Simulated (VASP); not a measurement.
Ni:

```xyz
1
Lattice="0.0000 1.7855 1.7855 1.7855 0.0000 1.7855 1.7855 1.7855 0.0000" Properties=species:S:1:pos:R:3 pbc="T T T"
Ni    0.0000    0.0000    0.0000
```

Base run:

- Program: VASP 6.6.1
- Functional: r2SCAN
- Potentials or basis: VASP PAW PBE potentials, release 64 (Ni)
- Cutoff: 660 eV
- k mesh: 12 × 12 × 12
- Occupations: fermi-dirac, width 0.003 eV
- Spin: collinear spin, ferromagnetic start
- Starting moments: [2.0] μB

Its results: pressure -14.0 GPa; net moment 0.75 μB per cell; site moments Ni +0.78 μB.

Problem. The run is repeated on the same cell with these changes: k mesh from 12 × 12 × 12 to 6 × 6 × 6; occupations from fermi-dirac, width 0.003 eV to fermi-dirac, width 0.05 eV. What comes out?

Solution. Pressure -15.3 GPa; net moment 0.64 μB per cell; site moments Ni +0.67 μB.

Caveats: some runs use coarse meshes; the PAW data sets were made with another functional, which shifts forces and pressure a little; the cell stands under tension (at least some runs).

Cost: of two timed runs behind this (r2SCAN single point), the shorter took 52 s of wall time and the longer 73 s, on one MPI rank of Intel Xeon 8481C. Launch command: `mpirun -np 1 vasp_std > vasp.out`. The hosts were shared with other jobs, which can slow a run.
